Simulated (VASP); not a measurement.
The system is TeAu2S3.

```
CELL_PARAMETERS angstrom
-2.89755 2.89755 4.59211
2.89755 -2.89755 4.59211
2.89755 2.89755 -4.59211
ATOMIC_POSITIONS crystal
Te 0.00000 0.00000 0.00000
S 0.50000 0.50000 0.00000
S 0.50000 0.00000 0.50000
S 0.00000 0.50000 0.50000
Au 0.71407 0.71407 0.00000
Au 0.28593 0.28593 0.00000
```

The cell was generated, and may not be a known phase.

- Program: VASP 6.6.1
- Task: relaxation of cell and atoms
- Functional: PBE
- Potentials or basis: VASP PAW PBE potentials, release 64 (Te, S, Au)
- Cutoff: 500 eV
- k mesh: 3 × 3 × 3
- Occupations: gaussian, width 0.15 eV
- Spin: no spin polarisation

At the start: pressure 7.1 GPa; volume 25.70 Å³/atom.

Q: How do energy, volume and symmetry change on relaxing?

A: Over 9 steps the energy falls by 412.0 meV/atom and the volume is 23.50 Å³/atom (-8.6 %); space group I4/mmm (No. 139, to 0.1 Å) before and after.

Step by step:
| step | energy change (eV) | largest force (eV/Å) | pressure (GPa) | volume (Å³) |
| --- | --- | --- | --- | --- |
| 1 | 0.0000 | 7.1448 | 7.14 | 154.22 |
| 2 | -1.1180 | 0.2735 | -7.72 | 177.70 |
| 3 | -1.9481 | 0.0487 | -5.41 | 165.35 |
| 4 | -1.9577 | 0.1330 | -5.17 | 164.81 |
| 5 | -1.9628 | 0.3127 | -4.67 | 163.83 |
| 6 | -2.3750 | 0.0743 | -1.82 | 148.88 |
| 7 | -2.4477 | 0.0769 | 0.42 | 141.68 |
| 8 | -2.4487 | 0.0985 | 0.78 | 140.75 |
| 9 | -2.4717 | 0.0762 | 0.05 | 141.03 |

Final structure:
```
CELL_PARAMETERS angstrom
-2.64517 2.64517 5.03887
2.64517 -2.64517 5.03887
2.64517 2.64517 -5.03887
ATOMIC_POSITIONS crystal
Te 0.00000 0.00000 0.00000
S 0.50000 0.50000 0.00000
S 0.50000 0.00000 0.50000
S 0.00000 0.50000 0.50000
Au 0.73713 0.73713 0.00000
Au 0.26287 0.26287 0.00000
```

Caveat: the k points lie up to 0.45 Å⁻¹ apart in the final cell, too coarse for converged energies and pressures of a metal; the relaxation stopped at a loose force limit of 0.08 eV/Å, so its end isn't a converged minimum.

Timing: the PBE cell relaxation behind this (6 atoms in its input) took 5.7 min of wall time on one MPI rank of Intel Xeon 8481C. Launch command: `mpirun -np 1 vasp_std > vasp.out`. The host was shared with other jobs, which can slow a run.
